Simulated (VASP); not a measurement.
Write the native input for VASP 6.6.1 that does the following.

```
Task                   : single point
Functional             : PBE
Potentials or basis    : VASP PAW PBE potentials, release 64 (Al, N)
Cutoff                 : 520 eV
k mesh                 : 5 × 5 × 1
Occupations            : gaussian, width 0.1 eV
Spin                   : no spin polarisation
Dipole correction      : yes
Further INCAR settings : ALGO = Fast; EDIFF = 1e-07; NBANDS = 36
```

The structure of Al6N lies in POSCAR:

```
Al6N
1.0
    5.7143028096      0.0000000000      0.0000000000
    0.0000000000      5.7143028096      0.0000000000
    0.0000000000      0.0000000000     22.1750227687
Al N
12 2
Direct
    0.2500000000      0.2500000000      0.1803831293
    0.2500000000      0.7500000000      0.1803831293
    0.7500000000      0.2500000000      0.1803831293
    0.7500000000      0.7500000000      0.1803831293
    0.0000000000      0.0000000000      0.2744094920
    0.0000000000      0.5000000000      0.2744094920
    0.5000000000      0.0000000000      0.2744094920
    0.5000000000      0.5000000000      0.2744094920
    0.2500000000      0.2500000000      0.3686590473
    0.2500000000      0.7500000000      0.3686590473
    0.7500000000      0.2500000000      0.3686590473
    0.7500000000      0.7500000000      0.3686590473
    0.3889628322      0.5000000000      0.4047356732
    0.6110371678      0.5000000000      0.4047356732
```

These files were run (other wordings do the same):

INCAR

```
ALGO = Fast ; DIPOL = 0.5 0.5 0.293
EDIFF = 1E-7 ; ENCUT = 520
GGA = PE ; IDIPOL = 3
ISIF = 2 ; ISMEAR = 0
LASPH = True ; LCHARG = False
LDIPOL = True ; LREAL = False
LWAVE = False ; NBANDS = 36
NELM = 80 ; PREC = Accurate
SIGMA = 0.1
```

KPOINTS

```
k-points
0
Gamma
  5 5 1
```

Potentials or basis: VASP PAW PBE potentials, release 64 (Al, N).

The run is started by

```bash
$ cat potpaw_PBE.64/Al/POTCAR potpaw_PBE.64/N/POTCAR > POTCAR
$ mpirun -np 1 vasp_std > vasp.out
```

It gave:

* Largest force: 4.351 eV/Å
* Band gap on the k mesh: zero (bands 23 and 24 overlap by 0.55 eV)

Run time: 10 min on 1 thread of Oxide Virtual Turin-like Processor (shared host), peak memory 0.65 GiB.
